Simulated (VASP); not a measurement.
# SbC30 (a cell with a defect) in VASP: notebook, part 3 of 3

VASP 6.6.1.

### Step 4. Electric field gradients, PBE, collinear spin

Contents of INCAR:

```
SYSTEM = SbC30
PREC     = Accurate       ! precision mode
ENCUT    = 520            ! plane-wave cutoff, eV
EDIFF    = 1E-8           ! SCF threshold, eV
ISMEAR   = -1             ! smearing method
SIGMA    = 0.01           ! smearing width, eV
LREAL    = .FALSE.        ! projectors in reciprocal space
LASPH    = .TRUE.         ! aspherical terms in the spheres
NELM     = 200            ! most SCF steps
ALGO     = Normal         ! electronic algorithm
ISIF     = 2              ! what is computed and relaxed
LWAVE    = .FALSE.        ! write WAVECAR
LCHARG   = .FALSE.        ! write CHGCAR
ISPIN    = 2              ! spin polarisation
MAGMOM   = 0.02 0.02 0.02 0.02 0.03 0.02 0.02 0.12 0.02 0.02 0.12 0.03 0.02 0.03 0.12 0.02 0.03 0.12 0.03 0.02 0.12 0.12 0.02 0.02 0.03 0.02 0.02 0.02 0.02 0.02 0.22 ! initial moments
LORBIT   = 11             ! projections on sites
NUPDOWN  = 3.0            ! fixed moment
GGA      = PE             ! functional
LEFG     = .TRUE.       
NELECT   = 127.0        
NBANDS   = 88             ! bands
GGA_COMPAT= .FALSE.
```

Contents of KPOINTS:

```
Automatic mesh
0
Gamma
  1 1 1
  0.25 0.25 0.25
```

Contents of POSCAR:

```
SbC30
1.0
   -3.5716218665      3.5716218665      3.5716218665
    3.5716218665     -3.5716218665      3.5716218665
    3.5716218665      3.5716218665     -3.5716218665
C Sb
30 1
Direct
    0.0045644488      0.0001328475      0.0045644488
    0.0045644488      0.2545644488      0.7501328475
   -0.0012925644      0.5002771133      0.5025375317
   -0.0012925644      0.7525375317      0.2502771133
    0.2576490352      0.0057455180      0.7557455180
    0.2502771133      0.2487074356      0.5025375317
    0.2502771133      0.7525375317     -0.0012925644
    0.5066602568      0.0374679965      0.5066602568
    0.5025375317      0.2487074356      0.2502771133
    0.5025375317      0.5002771133     -0.0012925644
    0.5066602568      0.7566602568      0.7874679965
    0.7557455180      0.0057455180      0.2576490352
    0.7501328475      0.2545644488      0.0045644488
    0.7557455180      0.5076490352      0.7557455180
    0.7874679965      0.7566602568      0.5066602568
    0.0079466223      0.0035088165      0.7535088165
    0.0023101632      0.2523101632      0.5003907656
   -0.0293849621      0.5013943557      0.2513943557
    0.0023101632      0.7503907656      0.0023101632
    0.2555071883      0.0093595487      0.5077661837
    0.2513943557      0.2206150379      0.2513943557
    0.2513943557      0.5013943557     -0.0293849621
    0.2555071883      0.7577661837      0.7593595487
    0.5077661837      0.0093595487      0.2555071883
    0.5003907656      0.2523101632      0.0023101632
    0.5077661837      0.5055071883      0.7593595487
    0.7535088165      0.0035088165      0.0079466223
    0.7535088165      0.2579466223      0.7535088165
    0.7593595487      0.5055071883      0.5077661837
    0.7593595487      0.7577661837      0.2555071883
    0.3791205744      0.6291205744      0.3791205744
```

Potentials or basis: VASP PAW PBE potentials, release 64 (C, Sb).

On the command line:

```console
> cat potpaw_PBE.64/C/POTCAR potpaw_PBE.64/Sb/POTCAR > POTCAR
> mpirun -np 1 vasp_std > vasp.out
```

OUTCAR:

```text
SYSTEM = SbC30
   PREC = Accurate
   ENCUT = 520
   EDIFF = 1E-8
   ISMEAR = -1
   LREAL = .FALSE.
   LASPH = .TRUE.
   NELM = 200
   ISIF = 2
   ISPIN = 2
   LORBIT = 11
   NUPDOWN = 3.0
   GGA = PE
   NELECT = 127.0

 ion  position               nearest neighbor table
   1  0.005  0.000  0.005-  21 1.48  19 1.54  16 1.57  27 1.57
   2  0.005  0.255  0.750-  22 1.48  17 1.54  16 1.57  28 1.57
   3  0.999  0.500  0.503-  29 1.50  18 1.51  17 1.54  23 1.59  31 2.67
   4  0.999  0.753  0.250-  30 1.50  18 1.51  19 1.54  20 1.59  31 2.67
   5  0.258  0.006  0.756-  25 1.52  16 1.54  23 1.54  20 1.54
   6  0.250  0.249  0.503-  20 1.50  21 1.51  17 1.54  26 1.59  31 2.67
   7  0.250  0.753  0.999-  23 1.50  22 1.51  19 1.54  24 1.59  31 2.67
   8  0.507  0.037  0.507-  28 1.48  24 1.51  20 1.51  31 2.13
   9  0.503  0.249  0.250-  24 1.50  21 1.51  25 1.54  29 1.59  31 2.67
  10  0.503  0.500  0.999-  26 1.50  22 1.51  25 1.54  30 1.59  31 2.67
  11  0.507  0.757  0.787-  27 1.48  26 1.51  23 1.51  31 2.13
  12  0.756  0.006  0.258-  17 1.52  27 1.54  24 1.54  30 1.54
  13  0.750  0.255  0.005-  18 1.48  25 1.54  27 1.57  28 1.57
  14  0.756  0.508  0.756-  19 1.52  28 1.54  26 1.54  29 1.54
  15  0.787  0.757  0.507-  16 1.48  29 1.51  30 1.51  31 2.13
  16  0.008  0.004  0.754-  15 1.48   5 1.54   1 1.57   2 1.57
  17  0.002  0.252  0.500-  12 1.52   2 1.54   6 1.54   3 1.54
  18  0.971  0.501  0.251-  13 1.48   4 1.51   3 1.51  31 2.13
  19  0.002  0.750  0.002-  14 1.52   1 1.54   7 1.54   4 1.54
  20  0.256  0.009  0.508-   6 1.50   8 1.51   5 1.54   4 1.59  31 2.67
  21  0.251  0.221  0.251-   1 1.48   6 1.51   9 1.51  31 2.13
  22  0.251  0.501  0.971-   2 1.48   7 1.51  10 1.51  31 2.13
  23  0.256  0.758  0.759-   7 1.50  11 1.51   5 1.54   3 1.59  31 2.67
  24  0.508  0.009  0.256-   9 1.50   8 1.51  12 1.54   7 1.59  31 2.67
  25  0.500  0.252  0.002-   5 1.52  13 1.54  10 1.54   9 1.54
  26  0.508  0.506  0.759-  10 1.50  11 1.51  14 1.54   6 1.59  31 2.67
  27  0.754  0.004  0.008-  11 1.48  12 1.54   1 1.57  13 1.57
  28  0.754  0.258  0.754-   8 1.48  14 1.54  13 1.57   2 1.57
  29  0.759  0.506  0.508-   3 1.50  15 1.51  14 1.54   9 1.59  31 2.67
  30  0.759  0.758  0.256-   4 1.50  15 1.51  12 1.54  10 1.59  31 2.67
  31  0.379  0.629  0.379-   8 2.13  11 2.13  15 2.13  18 2.13  21 2.13  22 2.13  20 2.67  23 2.67
                            24 2.67  26 2.67  29 2.67  30 2.67  10 2.67   4 2.67   6 2.67   7 2.67

  LATTYP: Found a body centered cubic cell.
 ALAT       =     7.1432437330

  Lattice vectors:
[... 462 lines left out ...]
 ion       V_xx      V_yy      V_zz      V_xy      V_xz      V_yz
---------------------------------------------------------------------
   1       0.579    -1.158     0.579    -3.741    -3.419    -3.741
   2       0.579     0.579    -1.158    -3.419    -3.741    -3.741
   3       0.980     1.301    -2.281     0.927     4.935     0.719
   4       0.980    -2.281     1.301     4.935     0.927     0.719
   5      -0.396     0.198     0.198    -0.094    -0.094    -1.453
   6       1.301     0.980    -2.281     0.927     0.719     4.935
[... 23 lines left out ...]
  30       0.979     1.305    -2.285     0.921     4.938     0.709
  31      -0.000     0.000    -0.000    96.401    96.401    96.401
---------------------------------------------------------------------

 Electric field gradients after diagonalization (V/A^2)
 (convention: |V_zz| > |V_xx| > |V_yy|)
----------------------------------------------------------------------
 ion       V_xx      V_yy      V_zz     asymmetry (V_yy - V_xx)/ V_zz
----------------------------------------------------------------------
   1       3.998     3.359    -7.357       0.087
   2       3.998     3.359    -7.357       0.087
   3       4.926     0.922    -5.848       0.685
   4       4.926     0.922    -5.848       0.685
   5      -1.276    -0.376     1.651       0.545
   6       4.926     0.922    -5.848       0.685
[... 23 lines left out ...]
  30       4.922     0.932    -5.854       0.682
  31     -96.401   -96.401   192.802       0.000
----------------------------------------------------------------------

           NMR quadrupolar parameters

 Cq : quadrupolar parameter    Cq=e*Q*V_zz/h
 eta: asymmetry parameters     (V_yy - V_xx)/ V_zz
 Q  : nuclear electric quadrupole moment in mb (millibarn)
----------------------------------------------------------------------
 ion       Cq(MHz)       eta       Q (mb)
----------------------------------------------------------------------
   1      -0.018       0.087       1.000
   2      -0.018       0.087       1.000
   3      -0.014       0.685       1.000
   4      -0.014       0.685       1.000
   5       0.004       0.545       1.000
   6      -0.014       0.685       1.000
[... 23 lines left out ...]
  30      -0.014       0.682       1.000
  31       0.466       0.000       1.000
----------------------------------------------------------------------

 total charge

# of ion       s       p       d       tot
------------------------------------------
    1        0.832   1.773   0.000   2.605
    2        0.832   1.773   0.000   2.605
    3        0.836   1.787   0.000   2.624
    4        0.836   1.787   0.000   2.624
    5        0.836   1.799   0.000   2.635
    6        0.836   1.787   0.000   2.624
[... 23 lines left out ...]
   30        0.836   1.787   0.000   2.624
   31        1.232   1.419   0.249   2.900
--------------------------------------------------
tot         26.332  55.344   0.249  81.925

 magnetization (x)

# of ion       s       p       d       tot
------------------------------------------
    1        0.007   0.014   0.000   0.021
    2        0.007   0.014   0.000   0.021
    3        0.004   0.020   0.000   0.024
    4        0.004   0.020   0.000   0.024
    5        0.006   0.023   0.000   0.029
    6        0.004   0.020   0.000   0.024
[... 23 lines left out ...]
   30        0.004   0.020   0.000   0.024
   31        0.202   0.110   0.064   0.375
--------------------------------------------------
tot          0.456   1.278   0.064   1.798
```

OSZICAR:

```text
N       E                     dE             d eps       ncg     rms          rms(c)
DAV:   1     0.484401763489E+03    0.48440E+03   -0.65462E+04   352   0.140E+03
DAV:   2    -0.209167999597E+03   -0.69357E+03   -0.66214E+03   440   0.280E+02
[... 11 lines left out ...]
DAV:  14    -0.234030695045E+03   -0.15440E-04   -0.14191E-05   392   0.147E-02    0.108E-02
DAV:  15    -0.234030698726E+03   -0.36812E-05   -0.34528E-06   392   0.767E-03    0.427E-03
DAV:  16    -0.234030698979E+03   -0.25303E-06   -0.76709E-07   424   0.348E-03    0.174E-03
DAV:  17    -0.234030699003E+03   -0.24145E-07   -0.98241E-08   400   0.125E-03    0.402E-04
DAV:  18    -0.234030699026E+03   -0.22583E-07   -0.11569E-08   224   0.412E-04    0.177E-04
DAV:  19    -0.234030699029E+03   -0.32469E-08   -0.19206E-09   224   0.170E-04
   1 F= -.23403070E+03 E0= -.23401684E+03  d E =-.277259E-01  mag=     3.0000
```

Wall time 3.5 min (1 thread of Intel Xeon 8259CL, shared host); peak memory 0.4 GiB.

Results:

| Item | Value |
| --- | --- |
| Free energy | -234.0307 eV |
| Largest force | 0.084 eV/Å |
| Net moment | 3.00 μB per cell |
| Site moments | C +0.02, +0.03, +0.14 (each value once); Sb +0.38 μB |
| Largest electric field gradient by atom | C -7.4, -5.8, +1.7, -31.7, -7.3, +1.6, -5.9 (each value once); Sb +192.8 V/Å² |
| Valence electrons inside the program's atomic spheres | C 2.60, 2.62, 2.63, 2.68 (each value once); Sb 2.90 |

Forces on the atoms (eV/Å):
```
C    0.003 -0.022  0.003
C    0.003  0.003 -0.022
C   -0.010  0.019  0.028
C   -0.010  0.028  0.019
C   -0.008  0.003  0.003
C    0.019 -0.010  0.028
C    0.019  0.028 -0.010
C    0.058 -0.016  0.058
C    0.028 -0.010  0.019
C    0.028  0.019 -0.010
C    0.058  0.058 -0.016
C    0.003  0.003 -0.008
C   -0.022  0.003  0.003
C    0.003 -0.008  0.003
C   -0.016  0.058  0.058
C    0.021 -0.005 -0.005
C    0.000  0.000  0.006
C    0.017 -0.058 -0.058
C    0.000  0.006  0.000
C   -0.028  0.011 -0.019
C   -0.058  0.017 -0.058
C   -0.058 -0.058  0.017
C   -0.028 -0.019  0.011
C   -0.019  0.011 -0.028
C    0.006  0.000  0.000
C   -0.019 -0.028  0.011
C   -0.005 -0.005  0.021
C   -0.005  0.021 -0.005
C    0.011 -0.028 -0.019
C    0.011 -0.019 -0.028
Sb  -0.003 -0.003 -0.003
```

Electric field gradients, principal values (V/Å²):
```tsv
atom	least	middle	greatest (by size)
1 C	3.359	3.998	-7.357
2 C	3.359	3.998	-7.357
3 C	0.922	4.926	-5.848
4 C	0.922	4.926	-5.848
5 C	-0.376	-1.276	1.651
6 C	0.922	4.926	-5.848
7 C	0.922	4.926	-5.848
8 C	14.429	17.312	-31.741
9 C	0.922	4.926	-5.848
10 C	0.922	4.926	-5.848
11 C	14.429	17.312	-31.741
12 C	-0.376	-1.276	1.651
13 C	3.359	3.998	-7.357
14 C	-0.376	-1.276	1.651
15 C	14.429	17.312	-31.741
16 C	3.343	3.995	-7.338
17 C	-0.371	-1.265	1.636
18 C	14.421	17.315	-31.736
19 C	-0.371	-1.265	1.636
20 C	0.932	4.922	-5.854
21 C	14.421	17.315	-31.736
22 C	14.421	17.315	-31.736
23 C	0.932	4.922	-5.854
24 C	0.932	4.922	-5.854
25 C	-0.371	-1.265	1.636
26 C	0.932	4.922	-5.854
27 C	3.343	3.995	-7.338
28 C	3.343	3.995	-7.338
29 C	0.932	4.922	-5.854
30 C	0.932	4.922	-5.854
31 Sb	-96.401	-96.401	192.802
```

Caveat: the k points lie up to 1.24 Å⁻¹ apart, too coarse for converged energies, forces and pressures; the cell carries a net charge on a neutralising background, which shifts energy and pressure; the moment is held away from its start; without QUAD_EFG the Cq values of the log hold for a quadrupole moment of 1 mb, not for the nuclei; the total moment is fixed, so each spin has its own Fermi level and the state may be an excited one.
